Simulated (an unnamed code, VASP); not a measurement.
**Mg2BeS3 in VASP and in the unnamed code**

```xyz
6
Lattice="4.2372 0.0000 0.0000 -2.1186 3.6695 0.0000 0.0000 0.0000 6.7111" Properties=species:S:1:pos:R:3 pbc="T T T"
Mg    0.0000    2.4463    1.8215
Mg    0.0000    2.4463    4.8897
Be    2.1186    1.2232    0.0000
S     2.1186    1.2232    3.3556
S     0.0000    0.0000    0.0000
S     0.0000    0.0000    3.3556
```

Change from the starting cell: species swapped into the Sr2Si3Ni type (P-6m2, No. 187).

Alike in both runs: functional PBE; k mesh 12 × 12 × 4; occupations gaussian, width 0.1 eV; no spin polarisation.

The unnamed code relaxed the structure, and its values are those at the end. VASP's run is a single point on that final structure, the one shown.

|  | VASP | unnamed code |
| --- | --- | --- |
| version | VASP 6.6.1 | unnamed code |
| potentials or method | VASP PAW PBE potentials, release 64 (Mg, Be, S) | scalar-relativistic, plane waves, PAW |
| plane-wave cutoff (eV) | 600 | 420 |
| valence electrons in the cell | 24 | 40 |

```csv
,VASP,unnamed code,unnamed code less VASP
gap on the k mesh at the Fermi level (eV),none,none,-
pressure (GPa),-0.2,0.0,+0.17
rms of the force components (eV/Å),0.004,0.001,-0.0029
```

A gap of «none» marks a metal or a gap that the smearing closes. VASP's potentials hold 24 valence electrons a cell and the unnamed code's 40, so a difference there can come from the potentials and not from the codes.

How long it took:

- unnamed code: 174 s of wall time on 1 thread of an Arm Neoverse V1, started by `dft run input.yaml --threads 1 --pin off --max-ram 2560MiB --backend cpu --events-out ev --progress --plain --runs-dir out`.

Each time is that of a single run on a host shared with other jobs, which can slow it. The unnamed code's time covers its whole relaxation, of 10 steps. The unnamed code was a development build. These times show the scale of the cost.
